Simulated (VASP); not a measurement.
# Mg11Zn5Si16P32 (P1) in VASP: a series of runs, part 2 of 2

VASP 6.6.1.

## (3) Single point, PBEsol

INCAR

```
SYSTEM = Mg11Zn5Si16P32
  PREC = Accurate
  ENCUT = 500
  EDIFF = 1E-6
  ISMEAR = -1
  SIGMA = 0.05
  LREAL = Auto
  LASPH = .True.
  NELM = 120
  ALGO = Normal
  ISIF = 2
  LWAVE = .False.
  LCHARG = .False.
  GGA = PS
  NBANDS = 191
  ISYM = -1
  GGA_COMPAT = .False.
```

KPOINTS

```
explicit points
1
Reciprocal
  0.25000000   0.25000000   0.25000000 1
```

POSCAR

```
Mg11Zn5Si16P32
1.0
   11.1570339255     -0.0000636726     -0.0000141586
   -0.0000635846     11.1724656302     -0.0000141595
   -0.0000119135     -0.0000119307     10.3171787613
Mg Zn Si P
11 5 16 32
Direct
    0.9966590000      0.9997340000      0.0011580000
    0.9991250000      0.5005540000      0.0004800000
    0.5009120000      0.9973620000      0.0013420000
    0.5015260000      0.4996830000      0.9997840000
    0.0014240000      0.2505530000      0.2520840000
    0.4984630000      0.2495070000      0.2510140000
    0.2494170000      0.0004820000      0.7485320000
    0.2503810000      0.4976260000      0.7493190000
    0.7503160000      0.4980440000      0.7486630000
    0.7490670000      0.2481100000      0.4986900000
    0.7499530000      0.7500160000      0.4998960000
    0.0019390000      0.7497940000      0.2514870000
    0.4993300000      0.7481380000      0.2514970000
    0.7500500000      0.0000530000      0.7486080000
    0.2502410000      0.2497040000      0.4985830000
    0.2496570000      0.7495410000      0.4999720000
    0.0034690000      0.9975380000      0.4988250000
    0.0071250000      0.5033470000      0.4984020000
    0.4959680000      0.9965560000      0.4990130000
    0.4953690000      0.5023060000      0.4984960000
    0.2504150000      0.9937090000      0.2536270000
    0.2507180000      0.5064150000      0.2518120000
    0.7502080000      0.9935590000      0.2505490000
    0.7507010000      0.5062600000      0.2487700000
    0.2501250000      0.2492950000      0.0018890000
    0.2504380000      0.7504160000      0.0033630000
    0.7505380000      0.2471350000      0.9976100000
    0.7508710000      0.7521760000      0.9992830000
    0.0000470000      0.2476860000      0.7450790000
    0.0003940000      0.7539890000      0.7503990000
    0.5005570000      0.2456980000      0.7466150000
    0.5004990000      0.7525490000      0.7492810000
    0.1465770000      0.1211020000      0.1273210000
    0.1380290000      0.6303430000      0.1298540000
    0.6473350000      0.1223430000      0.1268810000
    0.6388970000      0.6323590000      0.1280970000
    0.1120360000      0.1291520000      0.6162390000
    0.1114890000      0.6324300000      0.6223150000
    0.6089430000      0.1150290000      0.6269970000
    0.6031170000      0.6229630000      0.6262300000
    0.3537680000      0.3784080000      0.1253560000
    0.3621660000      0.8683000000      0.1318160000
    0.8530700000      0.3753480000      0.1245950000
    0.8617870000      0.8671880000      0.1314390000
    0.3677800000      0.1081860000      0.3805530000
    0.3740300000      0.6188890000      0.3757170000
    0.8755910000      0.1005470000      0.3738880000
    0.8832490000      0.6108780000      0.3700500000
    0.1344530000      0.3920100000      0.3798320000
    0.1249310000      0.8800430000      0.3762260000
    0.6249180000      0.4000280000      0.3748230000
    0.6168080000      0.8880460000      0.3695240000
    0.1220860000      0.3519990000      0.8758970000
    0.1256370000      0.8572030000      0.8776920000
    0.6243370000      0.3525500000      0.8728460000
    0.6312280000      0.8624950000      0.8684460000
    0.3902730000      0.3669100000      0.6173350000
    0.3874410000      0.8689520000      0.6201810000
    0.8979700000      0.3773300000      0.6210490000
    0.8908800000      0.8825320000      0.6303420000
    0.3758460000      0.1440250000      0.8767550000
    0.3763920000      0.6461400000      0.8764590000
    0.8701410000      0.1382680000      0.8663390000
    0.8748150000      0.6449190000      0.8732280000
```

Potentials or basis: VASP PAW PBE potentials, release 64 (Mg, Zn, Si, P).

Run with:

```sh
$ cat potpaw_PBE.64/Mg/POTCAR potpaw_PBE.64/Zn/POTCAR potpaw_PBE.64/Si/POTCAR potpaw_PBE.64/P/POTCAR > POTCAR
$ mpirun -np 1 vasp_std > vasp.out
```

OUTCAR:

```text
SYSTEM = Mg11Zn5Si16P32
   PREC = Accurate
   ENCUT = 500
   EDIFF = 1E-6
   ISMEAR = -1
   LREAL = Auto
   LASPH = .True.
   NELM = 120
   ISIF = 2
   GGA = PS
   ISYM = -1

 ion  position               nearest neighbor table
   1  0.997  1.000  0.001-  54 2.50  44 2.50  63 2.51  33 2.52
   2  0.999  0.501  0.000-  64 2.50  43 2.50  34 2.51  53 2.51
   3  0.501  0.997  0.001-  56 2.50  61 2.51  42 2.51  35 2.51
   4  0.502  0.500  1.000-  41 2.50  62 2.50  55 2.51  36 2.51
   5  0.001  0.251  0.252-  47 2.52  33 2.52  43 2.53  49 2.54
   6  0.498  0.250  0.251-  41 2.52  45 2.53  35 2.53  51 2.54
[... 56 lines left out ...]
  63  0.870  0.138  0.866-  27 2.26  29 2.27  14 2.38   1 2.51
  64  0.875  0.645  0.873-  28 2.24  30 2.25   2 2.50   9 2.50

IMPORTANT INFORMATION: All symmetrisations will be switched off!
NOSYMM: (Re-)initialisation of all symmetry stuff for point group C_1.

----------------------------------------------------------------------------------------

                                     Primitive cell

[... 226 lines left out ...]

 k-point     1 :       0.2500    0.2500    0.2500
  band No.  band energies     occupation
      1      -8.2868      2.00000
      2      -7.9611      2.00000
      3      -7.9450      2.00000
      4      -7.7961      2.00000
      5      -7.6590      2.00000
      6      -7.6495      2.00000
[... 157 lines left out ...]
    164       6.6369      0.00000
    165       6.7171      0.00000
 [bands above 165 left out]

------------------------ aborting loop because EDIFF is reached ----------------------------------------

  FORCE on cell =-STRESS in cart. coord.  units (eV):
  Direction    XX          YY          ZZ          XY          YZ          ZX
  --------------------------------------------------------------------------------------
  -------------------------------------------------------------------------------------
  Total        0.7353450      0.3972048      0.7060050     -3.3402119     -4.1621294     -4.2009765
  in kB        0.9161002      0.4948417      0.8795481     -4.1612697     -5.1852228     -5.2336190
  external PRESSURE =       0.7634967 kB  Pullay stress =       0.0000000 kB

 VOLUME and BASIS-vectors are now :
 -----------------------------------------------------------------------------
  energy-cutoff  :      500.00
  volume of cell :     1286.05
      direct lattice vectors                 reciprocal lattice vectors
    11.157033926 -0.000063673 -0.000014159     0.089629556  0.000000510  0.000000103
    -0.000063585 11.172465630 -0.000014160     0.000000511  0.089505758  0.000000104
    -0.000011914 -0.000011931 10.317178761     0.000000123  0.000000123  0.096925722

 POSITION                                       TOTAL-FORCE (eV/Angst)
 -----------------------------------------------------------------------------------
     11.11969     11.16943      0.01192         0.006919      0.008283      0.004660
     11.14724      5.59236      0.00493        -0.006432     -0.004387      0.002277
      5.58863     11.14296      0.01382         0.005278     -0.000243     -0.000207
      5.59550      5.58265     10.31494         0.001824     -0.003292      0.000536
      0.01587      2.79929      2.60079         0.005876      0.003440     -0.001836
      5.56135      2.78757      2.58975         0.001258      0.005307     -0.010622
[... 56 lines left out ...]
      9.70817      1.54473      8.93816         0.009734      0.016382      0.016941
      9.76029      7.20527      9.00923         0.003790     -0.005087     -0.012818
 -----------------------------------------------------------------------------------
    total drift:                               -0.012028      0.004669     -0.000570

  FREE ENERGIE OF THE ION-ELECTRON SYSTEM (eV)
  ---------------------------------------------------
  free  energy   TOTEN  =      -327.1031006657 eV

  energy  without entropy=     -327.1031006236  energy(sigma->0) =     -327.10310064
```

OSZICAR:

```text
N       E                     dE             d eps       ncg     rms          rms(c)
DAV:   1     0.155436113896E+04    0.15544E+04   -0.11864E+05   382   0.137E+03
DAV:   2    -0.125536515162E+03   -0.16799E+04   -0.15944E+04   438   0.280E+02
DAV:   3    -0.330004627075E+03   -0.20447E+03   -0.20148E+03   461   0.105E+02
DAV:   4    -0.337990494066E+03   -0.79859E+01   -0.79263E+01   460   0.229E+01
DAV:   5    -0.338279214953E+03   -0.28872E+00   -0.28805E+00   484   0.410E+00    0.295E+01
DAV:   6    -0.328218671875E+03    0.10061E+02   -0.18930E+01   548   0.489E+01    0.191E+01
DAV:   7    -0.327327025424E+03    0.89165E+00   -0.24670E+01   444   0.102E+01    0.701E+00
DAV:   8    -0.327164853741E+03    0.16217E+00   -0.78951E-01   444   0.190E+00    0.331E+00
DAV:   9    -0.327102334262E+03    0.62519E-01   -0.31879E-01   452   0.129E+00    0.777E-01
DAV:  10    -0.327102287035E+03    0.47227E-04   -0.21477E-02   540   0.795E-01    0.386E-01
DAV:  11    -0.327102720558E+03   -0.43352E-03   -0.32777E-03   532   0.382E-01    0.224E-01
DAV:  12    -0.327103019212E+03   -0.29865E-03   -0.10656E-03   492   0.169E-01    0.894E-02
DAV:  13    -0.327103095687E+03   -0.76475E-04   -0.17384E-04   468   0.747E-02    0.423E-02
DAV:  14    -0.327103099193E+03   -0.35061E-05   -0.68447E-05   492   0.427E-02    0.201E-02
DAV:  15    -0.327103100298E+03   -0.11054E-05   -0.13823E-05   444   0.190E-02    0.900E-03
DAV:  16    -0.327103100666E+03   -0.36732E-06   -0.22698E-06   292   0.902E-03
   1 F= -.32710310E+03 E0= -.32710310E+03  d E =-.421477E-07
```

Run time: 5.7 min. Hardware: 1 thread of Intel Xeon Platinum 8559C (Emerald Rapids), shared host; peak memory 1.1 GiB.

What came out:

* Free energy: -327.1031 eV
* Pressure: 0.1 GPa
* Largest force: 0.036 eV/Å
* Band gap on the k mesh: 1.85 eV

Forces on the atoms (eV/Å):
```
Mg   0.007  0.008  0.005
Mg  -0.006 -0.004  0.002
Mg   0.005  0.000  0.000
Mg   0.002 -0.003  0.001
Mg   0.006  0.003 -0.002
Mg   0.001  0.005 -0.011
Mg  -0.005  0.000  0.004
Mg   0.004  0.001  0.004
Mg   0.004 -0.009 -0.001
Mg   0.004  0.007  0.002
Mg  -0.001  0.004  0.010
Zn  -0.001 -0.006  0.004
Zn   0.008 -0.003 -0.002
Zn  -0.011 -0.002 -0.006
Zn   0.002 -0.003  0.006
Zn  -0.006  0.001  0.004
Si  -0.006  0.003  0.003
Si  -0.001 -0.012  0.001
Si   0.003  0.006 -0.003
Si   0.002  0.004  0.000
Si   0.005  0.001  0.001
Si  -0.002 -0.007 -0.011
Si   0.005 -0.008 -0.009
Si  -0.006 -0.003 -0.002
Si  -0.003  0.002 -0.001
Si  -0.004  0.000 -0.002
Si   0.000  0.004 -0.002
Si  -0.005 -0.002  0.004
Si   0.007 -0.003 -0.002
Si   0.002 -0.015  0.004
Si   0.004  0.000 -0.003
Si  -0.005  0.004 -0.001
P   -0.021 -0.001 -0.002
P    0.011 -0.017 -0.015
P   -0.011  0.001  0.006
P    0.008 -0.012 -0.016
P    0.001 -0.005  0.024
P   -0.008 -0.003  0.012
P    0.001  0.015 -0.015
P   -0.006 -0.015  0.007
P    0.021  0.012  0.002
P   -0.015  0.013 -0.022
P    0.014 -0.002 -0.001
P   -0.013  0.022 -0.013
P    0.006 -0.020 -0.015
P   -0.002 -0.032  0.004
P    0.002 -0.010 -0.001
P   -0.009 -0.020  0.016
P   -0.017  0.029 -0.012
P   -0.003  0.032 -0.005
P    0.000  0.003 -0.008
P    0.016  0.014  0.018
P    0.001 -0.020  0.003
P   -0.001  0.005  0.007
P   -0.001  0.008 -0.004
P   -0.015 -0.005  0.013
P    0.003  0.016  0.019
P    0.013  0.008  0.015
P   -0.022  0.001 -0.010
P    0.020 -0.008 -0.013
P   -0.005  0.014  0.004
P    0.006 -0.007  0.001
P    0.010  0.016  0.017
P    0.004 -0.005 -0.013
```

Stress tensor (GPa, compression positive):
```
 0.09 -0.42 -0.52
-0.42  0.05 -0.52
-0.52 -0.52  0.09
```

Caveat: the PAW data sets were made with another functional, which shifts forces and pressure a little; a shifted mesh leaves out Γ, where band edges can lie.
